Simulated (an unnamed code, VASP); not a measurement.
Ti2AlB2: VASP beside the unnamed code

Contents of POSCAR:

```
Ti2AlB2
1.0
    5.8353360000      0.0000000000      0.0000000000
    0.0000000000      5.8353360000      0.0000000000
    0.0000000000      0.0000000000      3.1551180000
Ti Al B
4 2 4
Direct
    0.1800000000      0.6800000000      0.5000000000
    0.3200000000      0.1800000000      0.5000000000
    0.8200000000      0.3200000000      0.5000000000
    0.6800000000      0.8200000000      0.5000000000
    0.0000000000      0.0000000000      0.0000000000
    0.5000000000      0.5000000000      0.0000000000
    0.3890000000      0.8890000000      0.0000000000
    0.1110000000      0.3890000000      0.0000000000
    0.6110000000      0.1110000000      0.0000000000
    0.8890000000      0.6110000000      0.0000000000
```

Contents of INCAR.step1:

```
ALGO = Normal
EDIFF = 1E-5
ENCUT = 550
GGA = PE
GGA_COMPAT = False
ISMEAR = 0
LASPH = True
LCHARG = False
LREAL = False
LWAVE = True
NBANDS = 44
NELM = 120
PREC = Accurate
SIGMA = 0.2017
```

Contents of INCAR.step2:

```
ALGO = Normal
EDIFF = 1E-6
ENCUT = 550
GGA_COMPAT = False
ISIF = 2
ISMEAR = 0
ISTART = 1
LASPH = True
LCHARG = False
LMIXTAU = True
LREAL = False
LWAVE = False
METAGGA = R2SCAN
NBANDS = 44
NELM = 120
PREC = Accurate
SIGMA = 0.2017
```

File KPOINTS:

```
k-points
0
Gamma
  3 3 6
```

Input for the unnamed code:

```yaml
crystal:
  lattice:
    - [5.835336, 0.0, 0.0]
    - [0.0, 5.835336, 0.0]
    - [0.0, 0.0, 3.155118]
  atoms:
    - { symbol: Ti, position: [0.18, 0.68, 0.5] }
    - { symbol: Ti, position: [0.32, 0.18, 0.5] }
    - { symbol: Ti, position: [0.82, 0.32, 0.5] }
    - { symbol: Ti, position: [0.68, 0.82, 0.5] }
    - { symbol: Al, position: [0.0, 0.0, 0.0] }
    - { symbol: Al, position: [0.5, 0.5, 0.0] }
    - { symbol: B, position: [0.389, 0.889, 0.0] }
    - { symbol: B, position: [0.111, 0.389, 0.0] }
    - { symbol: B, position: [0.611, 0.111, 0.0] }
    - { symbol: B, position: [0.889, 0.611, 0.0] }
  symmetry: { tolerance: 0.0003 }
kpoints:
  mp_grid: { grid: [3, 3, 6], shift: [0, 0, 0] }
magnetization:
  spin_polarized: false
scf:
  occupations: { method: gaussian, width: 0.2017 }
hamiltonian:
  pseudopotentials: { kind: paw }
  xc: r2scan
basis:
  ecutwfc: "44.1 Ry"
  xc_grid: 2
output:
  forces: true
  stress: true
  eigenvalues: true
```

Alike in both runs: task single point; functional r2SCAN; k mesh 3 × 3 × 6; occupations gaussian, width 0.2017 eV; no spin polarisation.

```csv
,VASP,unnamed code
version,VASP 6.6.1,unnamed code
potentials or method,"VASP PAW PBE potentials, release 64 (Ti_sv, Al, B), cutoff 550 eV",PAW plane waves
valence electrons in the cell,66,66
```

```tsv
	VASP	unnamed code	unnamed code less VASP
gap on the k mesh at the Fermi level (eV)	none	none	-
pressure (GPa)	7.5	7.0	-0.48
traceless stress, the component that is largest in VASP (GPa)	14.42	14.25	-0.166
rms of the force components (eV/Å)	0.364	0.372	+0.0077
```

VASP's potentials were made for PBE, not for r2SCAN. Atom by atom the forces differ by 0.008 eV/Å (rms over components). A gap of «none» marks a metal or a gap that the smearing closes. The functional is the same, so the differences come from potentials, cutoffs and numerics.

Time and hardware:

|  | VASP | unnamed code |
| --- | --- | --- |
| wall time | not given | 11 s |
| run on | 1 core | 1 thread |
| processor | AMD EPYC 7R43 (Zen 3) | Arm Neoverse V2 |
| launch command | `mpirun -np 1 vasp_std > vasp.out` | `dft run input.yaml --threads 1 --pin off --max-ram 2560MiB --backend cpu --events-out ev --progress --plain --runs-dir out` |

Each run was timed once on a shared host, so it is rough. A run may also have computed things that aren't shown. The unnamed code was a development build. These times show the scale of the cost.
